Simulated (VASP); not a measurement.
**OsIBr: single point with r2SCAN**

OsIBr, a slab with vacuum:

```
Os Br I
1.0
     3.75332    0.00000    0.00000
    -1.87666    3.25047    0.00000
     0.00000    0.00000   30.91191
Os Br I
1 1 1
Cartesian
  0.0000 2.1670 8.7950
  1.8767 1.0835 10.7226
  1.8767 1.0835 7.4824
```

```json
{
 "Program": "VASP 6.6.1",
 "Task": "single point",
 "Functional": "r2SCAN",
 "Potentials or basis": "VASP PAW PBE potentials, release 64 (Os, Br, I)",
 "Cutoff": "520 eV",
 "k mesh": "12 × 12 × 1",
 "Occupations": "fermi-dirac, width 0.02 eV",
 "Spin": "no spin polarisation"
}
```

The largest force is 0.009 eV/Å. The band gap on the k mesh is 0.86 eV (least direct gap 1.02 eV).

Forces on the atoms (eV/Å):
```
Os   0.000  0.000 -0.009
Br   0.000  0.000  0.004
I    0.000  0.000  0.005
```

Levels at points of the mesh, in eV from the valence-band top:
```csv
k point,band 7,band 8,band 9,band 10,band 11,band 12,band 13,band 14,band 15,band 16
"(0.00, 0.00, 0.00)",-2.86,-2.86,-1.12,-0.56,-0.56,1.60,1.60,2.54,3.47,3.89
"(0.50, 0.00, 0.00)",-3.13,-2.95,-1.98,-0.76,-0.66,0.86,1.52,2.67,5.29,6.06
```

Run time: 21 min on 1 thread of Oxide Virtual Turin-like Processor (shared host), peak memory 0.56 GiB.

Caveat: the PAW data sets were made with another functional, which shifts forces and pressure a little; spin-orbit coupling is left out, which moves the levels of the heavy elements.
